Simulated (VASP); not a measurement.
Input of a VASP 6.6.1 run:

Contents of INCAR:

```
SYSTEM = MgZnO2
PREC = Accurate
ENCUT = 520
EDIFF = 1E-6
ISMEAR = -1
SIGMA = 0.05
LREAL = .False.
LASPH = .True.
NELM = 120
ALGO = Normal
ISIF = 2
LWAVE = .False.
LCHARG = .False.
GGA = PS
NBANDS = 21
GGA_COMPAT = .False.
```

File KPOINTS:

```
Automatic mesh
0
Gamma
  6 6 4
  0 0 0
```

File POSCAR:

```
MgZnO2
1.0
    3.2299240000      0.0000000000      0.0000000000
   -1.6149620000      2.7971960000      0.0000000000
    0.0000000000      0.0000000000      5.3162500000
Zn O Mg
1 2 1
Direct
    0.6666670000      0.3333330000      0.4890010000
    0.3333330000      0.6666670000      0.3702360000
    0.6666670000      0.3333330000      0.8606680000
    0.3333330000      0.6666670000      0.9840670000
```

Potentials or basis: VASP PAW PBE potentials, release 64 (Zn, O, Mg).

Launch:

```sh
$ cat potpaw_PBE.64/Zn/POTCAR potpaw_PBE.64/O/POTCAR potpaw_PBE.64/Mg/POTCAR > POTCAR
$ mpirun -np 1 vasp_std > vasp.out
```

Task: Predict the band gap on the k mesh.

Result: 1.55 eV.

Task: Estimate the pressure.

Result: -1.1 GPa.

Forces in eV/Å, atoms in the order of the input:
```
Zn   0.000  0.000  0.171
O    0.000  0.000 -0.675
O    0.000  0.000  0.505
Mg   0.000  0.000 -0.002
```

Caveat: the stress differs along the axes, from -5 to 1 GPa; the PAW data sets were made with another functional, which shifts forces and pressure a little.

Time and hardware: the PBEsol single point behind this (4 atoms in its input) took 22 s of wall time on one MPI rank of Intel Xeon 8481C. The host was shared with other jobs.
